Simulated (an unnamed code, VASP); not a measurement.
**One calculation of HfB, two programs**

```
Hf B
1.0
     0.00000    2.31000    2.31000
     2.31000    0.00000    2.31000
     2.31000    2.31000    0.00000
Hf B
1 1
Direct
  0.50000 0.50000 0.51000
  0.00000 0.00000 0.00000
```

Alike in both runs: task single point; functional PBE; k mesh 6 × 6 × 6; no spin polarisation.

|  | VASP | unnamed code |
| --- | --- | --- |
| version | VASP 6.6.1 | unnamed code |
| potentials or method | VASP PAW PBE potentials, release 64 (Hf_pv, B), cutoff 520 eV | plane waves, PAW |
| occupations | methfessel-paxton of order 1, width 0.1 eV | cold |
| valence electrons in the cell | 13 | 29 |

|  | VASP | unnamed code | unnamed code less VASP |
| --- | --- | --- | --- |
| gap on the k mesh at the Fermi level (eV) | none | none | - |
| rms of the force components (eV/Å) | 0.222 | 0.222 | -0.0003 |

Atom by atom the forces differ by 0.000 eV/Å (rms over components). A gap of «none» marks a metal or a gap that the smearing closes. VASP's potentials hold 13 valence electrons a cell and the unnamed code's 29, so a difference there can come from the potentials and not from the codes.

The k mesh is coarse, so the values compare programs but aren't converged. Spin-orbit coupling is off throughout.
